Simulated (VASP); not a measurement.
# Ti8O16F (a cell with a defect) in VASP: further runs, part 2 of 2

VASP 6.6.1.

## 3. Single point, PBE

INCAR

```
SYSTEM = Ti8O16F
PREC = Accurate
ENCUT = 520
EDIFF = 1E-6
ISMEAR = -1
SIGMA = 0.01
LREAL = .False.
LASPH = .True.
NELM = 120
ALGO = Normal
ISIF = 2
LWAVE = .False.
LCHARG = .False.
GGA = PE
NELECT = 200.0
NBANDS = 118
GGA_COMPAT = .False.
```

KPOINTS

```
Automatic mesh
0
Gamma
  1 1 1
  0.25 0.25 0.25
```

POSCAR

```
Ti8O16F
1.0
    4.6435389800      4.6435389800      0.0000000000
   -4.6435389800      4.6435389800      0.0000000000
    0.0000000000      0.0000000000      5.9273749100
Ti O F
8 16 1
Direct
    0.0243681406      0.5305891904      0.0105971594
    0.4618657810     -0.0152108554     -0.0034353782
    0.0033302779     -0.0135788753      0.2482914086
    0.5268551395      0.4933478782      0.2587140886
    0.0182442809      0.4918223177      0.5086324750
    0.5067865460     -0.0015694070      0.4897714705
   -0.0346446115      0.0109291723      0.7535881284
    0.5279914286      0.4934610555      0.7605273224
    0.1978840715      0.4622212013      0.2626759752
    0.6938696706     -0.0026018261      0.2549194975
    0.0029174367      0.1810599370     -0.0008265677
    0.5385197116      0.6944607442     -0.0099079640
   -0.0788768199      0.7968881512     -0.0368958724
    0.5014179228      0.3078087496      0.0010412770
    0.3108014554      0.0610187685      0.2745503071
    0.8144019149      0.4945208764      0.2468698967
    0.2039554641      0.4998484919      0.7549621685
    0.6768403850      0.0227851302      0.7552124382
   -0.0107749023      0.1816437684      0.4920756580
    0.5035997858      0.6975522577      0.4975256645
    0.0012692155      0.7916533842      0.4907580875
    0.5194763878      0.3138229228      0.5031700568
    0.2949460255     -0.0023740431      0.7511988390
    0.8185164047      0.4785172392      0.7501263382
    0.2205698730      0.7787247708      0.1108237399
```

Potentials or basis: VASP PAW PBE potentials, release 64 (Ti_sv, O, F).

Command:

```sh
$ cat potpaw_PBE.64/Ti_sv/POTCAR potpaw_PBE.64/O/POTCAR potpaw_PBE.64/F/POTCAR > POTCAR
$ mpirun -np 1 vasp_std > vasp.out
```

OUTCAR:

```text
SYSTEM = Ti8O16F
   PREC = Accurate
   ENCUT = 520
   EDIFF = 1E-6
   ISMEAR = -1
   LREAL = .False.
   LASPH = .True.
   NELM = 120
   ISIF = 2
   GGA = PE
   NELECT = 200.0

 ion  position               nearest neighbor table
   1  0.024  0.531  0.011-  13 1.90  17 1.93   9 1.93  16 1.98  24 2.08  25 2.16  11 2.30
   2  0.462  0.985  0.997-  23 1.82  12 1.97  15 1.99  18 2.03  14 2.14  10 2.16  25 2.19
   3  0.003  0.986  0.248-  21 1.92  19 1.93  11 1.95  10 2.03  15 2.08  25 2.14  13 2.17
   4  0.527  0.493  0.259-  22 1.87  16 1.89  20 1.96  14 1.96  12 2.07   9 2.17
   5  0.018  0.492  0.509-   9 1.89  17 1.90  24 1.94  21 1.97  19 2.05  16 2.05
   6  0.507  0.998  0.490-  10 1.86  15 1.86  18 1.94  20 1.98  22 2.07  23 2.08
   7  0.965  0.011  0.754-  11 1.85  18 1.90  13 1.90  19 1.92  21 2.13  23 2.17
   8  0.528  0.493  0.761-  14 1.88  12 1.90  24 1.91  22 1.93  20 2.06  17 2.13
   9  0.198  0.462  0.263-   5 1.89   1 1.93   4 2.17
  10  0.694  0.997  0.255-   6 1.86   3 2.03   2 2.16
  11  0.003  0.181  0.999-   7 1.85   3 1.95   1 2.30
  12  0.539  0.694  0.990-   8 1.90   2 1.97   4 2.07
  13  0.921  0.797  0.963-   1 1.90   7 1.90   3 2.17
  14  0.501  0.308  0.001-   8 1.88   4 1.96   2 2.14
[... 9 lines left out ...]
  24  0.819  0.479  0.750-   8 1.91   5 1.94   1 2.08
  25  0.221  0.779  0.111-   3 2.14   1 2.16   2 2.19

  LATTYP: Found a simple tetragonal cell.
 ALAT       =     6.5669558029
 C/A-ratio  =     0.9026061828

  Lattice vectors:

 A1 = (   4.6435389800,   4.6435389800,   0.0000000000)
 A2 = (  -4.6435389800,   4.6435389800,   0.0000000000)
 A3 = (   0.0000000000,   0.0000000000,   5.9273749100)

Analysis of symmetry for initial positions (statically):
=====================================================================
 Subroutine PRICEL returns:
 Original cell was already a primitive cell.

 Routine SETGRP: Setting up the symmetry group for a
 simple tetragonal supercell.

 Subroutine GETGRP returns: Found  1 space group operations
 (whereof  1 operations were pure point group operations)
 out of a pool of 16 trial point group operations.

The static configuration has the point symmetry C_1 .

Analysis of symmetry for dynamics (positions and initial velocities):
[... 165 lines left out ...]
   LEPSILON=     F    determine dielectric tensor
   LRPA    =     F    only Hartree local field effects (RPA)
 non-spin polarized calculation
  energy-cutoff  :      520.00
  volume of cell :      255.62
 maximum number of plane-waves:      6869
 NGX is ok and might be reduce to    50

 number of electron     199.9999997 magnetization

 Free energy of the ion-electron system (eV)
  ---------------------------------------------------
  ext. energy  EPLUGINS =         0.00000000
  ---------------------------------------------------
  free energy    TOTEN  =      -209.98827518 eV

  energy without entropy =     -209.98827518  energy(sigma->0) =     -209.98827518

 E-fermi :   5.0574     XC(G=0): -11.5261

 val. band max:        4.6977407655   @ k =   0.2500  -0.2500   0.2500
 cond. band min:       7.0202842956   @ k =  -0.2500   0.2500   0.2500
 fundamental gap:      2.3225435301
 Fermi energy:         5.0573590945

 k-point     1 :       0.2500    0.2500    0.2500
  band No.  band energies     occupation
      1     -52.1375      2.00000
      2     -52.1087      2.00000
      3     -52.0456      2.00000
      4     -52.0033      2.00000
      5     -51.9484      2.00000
      6     -51.8337      2.00000
[... 449 lines left out ...]
    111       7.9271      0.00000
    112       7.9906      0.00000
 [bands above 112 left out]

------------------------ aborting loop because EDIFF is reached ----------------------------------------

  FORCE on cell =-STRESS in cart. coord.  units (eV):
  Direction    XX          YY          ZZ          XY          YZ          ZX
  --------------------------------------------------------------------------------------
  -------------------------------------------------------------------------------------
  Total       20.5167827     18.6937714     18.1037526      1.6251511      1.8312982      2.6384873
  in kB      128.5965321    117.1701335    113.4719723     10.1862363     11.4783394     16.5376964
  external PRESSURE =     119.7462126 kB  Pullay stress =       0.0000000 kB

 VOLUME and BASIS-vectors are now :
 -----------------------------------------------------------------------------
  energy-cutoff  :      520.00
  volume of cell :      255.62
      direct lattice vectors                 reciprocal lattice vectors
     4.643538980  4.643538980  0.000000000     0.107676495  0.107676495  0.000000000
    -4.643538980  4.643538980  0.000000000    -0.107676495  0.107676495  0.000000000
     0.000000000  0.000000000  5.927374910     0.000000000  0.000000000  0.168708748

 POSITION                                       TOTAL-FORCE (eV/Angst)
 -----------------------------------------------------------------------------------
     -2.35066      2.57697      0.06281         0.033932     -0.059765     -0.224314
     -2.42822      6.71760      5.90701         0.007577      0.072169      0.147969
     -4.56502      4.59595      1.47172         0.086163     -0.039059     -0.073569
      0.15559      4.73735      1.53350        -0.144284     -0.153177     -0.057338
     -2.19908      2.36851      3.01486        -0.032200     -0.099420     -0.177621
     -2.28297      6.98953      2.90306         0.023963      0.076609      0.209896
[... 17 lines left out ...]
      1.57880      6.02283      4.44628         0.038638      0.003273      0.103649
     -2.59181      4.64026      0.65689        -0.060425      0.030422      0.034324
 -----------------------------------------------------------------------------------
    total drift:                               -0.000299      0.000036      0.000053

  FREE ENERGIE OF THE ION-ELECTRON SYSTEM (eV)
  ---------------------------------------------------
  free  energy   TOTEN  =      -209.9882751783 eV

  energy  without entropy=     -209.9882751783  energy(sigma->0) =     -209.98827518
```

stdout:

```text
POSCAR found type information on POSCAR TiO F
 POSCAR found :  3 types and      25 ions
 scaLAPACK will be used
 -----------------------------------------------------------------------------
|                                                                             |
|                                                                             |
|     You have a (more or less) 'large supercell' and for larger cells it     |
|     might be more efficient to use real-space projection operators.         |
|     Therefore, try LREAL= Auto in the INCAR file.                           |
|     Mind: For very accurate calculation, you might also keep the            |
|     reciprocal projection scheme (i.e. LREAL=.FALSE.).                      |
|                                                                             |
 -----------------------------------------------------------------------------

 LDA part: xc-table for (Slater+PW92), standard interpolation
 POSCAR, INCAR and KPOINTS ok, starting setup
 FFT: planning ... GRIDC
 FFT: planning ... GRID_SOFT
 FFT: planning ... GRID
 WAVECAR not read
 entering main loop
 the old and the new charge density differ
 old charge density:   199.00000 new  200.00000
    0.635E+01
```

Run time: 6.8 min. Hardware: 1 thread of Intel Xeon (Emerald Rapids), shared host; peak memory 0.38 GiB.

What came out:

```
Free energy   : -209.9883 eV
Largest force : 0.283 eV/Å
```

Forces in eV/Å, atoms in the order of the input:
```
Ti   0.034 -0.060 -0.224
Ti   0.008  0.072  0.148
Ti   0.086 -0.039 -0.074
Ti  -0.144 -0.153 -0.057
Ti  -0.032 -0.099 -0.178
Ti   0.024  0.077  0.210
Ti   0.257  0.117 -0.020
Ti   0.007  0.038  0.000
O    0.154  0.033  0.105
O    0.002  0.022 -0.067
O   -0.083  0.084  0.056
O   -0.010  0.038 -0.084
O   -0.110 -0.038  0.094
O    0.050  0.022 -0.002
O    0.027 -0.061 -0.071
O    0.087  0.065  0.139
O    0.059  0.034  0.061
O   -0.055 -0.122 -0.066
O   -0.142  0.014 -0.002
O   -0.079  0.070 -0.107
O   -0.089 -0.004  0.136
O    0.035 -0.074 -0.039
O   -0.064 -0.068 -0.096
O    0.039  0.003  0.104
F   -0.060  0.030  0.034
```

Levels at points of the mesh, in eV from the Fermi level:
| k point | band 98 | band 99 | band 100 | band 101 | band 102 | band 103 |
| --- | --- | --- | --- | --- | --- | --- |
| (0.25, 0.25, 0.25) | -0.89 | -0.56 | -0.45 | 2.06 | 2.13 | 2.21 |

Caveat: the cell carries a net charge on a neutralising background, which shifts energy and pressure; the cell is charged against a uniform background, so pressure and absolute levels hang on convention.
